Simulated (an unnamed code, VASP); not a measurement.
# Two plane-wave programs on Ta2N

The input INCAR:

```
PREC = Accurate
ENCUT = 700
EDIFF = 1E-6
ISMEAR = 0
SIGMA = 0.15
LREAL = F
LASPH = T
NELM = 120
ALGO = Normal
ISIF = 2
LWAVE = F
LCHARG = F
GGA = CA
NBANDS = 22
GGA_COMPAT = F
```

The input KPOINTS:

```
regular mesh
0
Gamma
  18 18 10
```

File POSCAR:

```
Ta2N
1.0
    3.1153018091      0.0000000000      0.0000000000
   -1.5576509046      2.6979305072      0.0000000000
    0.0000000000      0.0000000000      4.8707488354
Ta N
2 1
Direct
    0.6666666667      0.3333333333      0.7466885012
    0.3333333333      0.6666666667      0.2533114988
    0.0000000000      0.0000000000      0.0000000000
```

Input for the unnamed code:

```yaml
crystal:
  lattice:
    - [3.1153018091, 0.0, 0.0]
    - [-1.5576509046, 2.6979305072, 0.0]
    - [0.0, 0.0, 4.8707488354]
  atoms:
    - { symbol: Ta, position: [0.6666666667, 0.3333333333, 0.7466885012] }
    - { symbol: Ta, position: [0.3333333333, 0.6666666667, 0.2533114988] }
    - { symbol: "N", position: [0.0, 0.0, 0.0] }
basis:
  ecutwfc: 520.0
kpoints:
  mp_grid: { grid: [18, 18, 10] }
hamiltonian:
  xc: lda
  pseudopotentials: { kind: paw, paw: { folder: soft_1 } }
scf:
  occupations: { method: gaussian, width: 0.15 }
output:
  forces: true
  stress: true
  eigenvalues: true
```

Alike in both runs: task single point; functional LDA; k mesh 18 × 18 × 10; occupations gaussian, width 0.15 eV; no spin polarisation.

```csv
,VASP,unnamed code
version,VASP 6.6.1,unnamed code
potentials or method,"VASP PAW LDA potentials, release 64 (Ta_sv_GW, N)","scalar-relativistic, plane waves, PAW"
plane-wave cutoff (eV),700,520
valence electrons in the cell,31,31
```

```tsv
	VASP	unnamed code	unnamed code less VASP
gap on the k mesh at the Fermi level (eV)	none	none	-
pressure (GPa)	-14.0	-14.7	-0.72
traceless stress, the component that is largest in VASP (GPa)	-0.21	-0.10	+0.109
rms of the force components (eV/Å)	0.139	0.152	+0.0134
```

The unnamed code warns that its potentials were made for another functional, while VASP's fit it. LDA's correlation is that of Perdew and Zunger in VASP and of Perdew and Wang (1992) in the unnamed code. Atom by atom the forces differ by 0.013 eV/Å (rms over components). A gap of «none» marks a metal or a gap that the smearing closes.

Spin-orbit coupling is off throughout.

Time and hardware:

- unnamed code: 20 s of wall time on 2 threads of an Arm Neoverse N1, started by `dft run input.yaml --threads 2 --pin off --max-ram 4096MiB --backend cpu --events-out ev --progress --plain --runs-dir out`.

Each time is that of a single run on a shared host, so it is rough. A time includes anything else that the run computed. The unnamed code was a development build. These times show the scale of the cost.
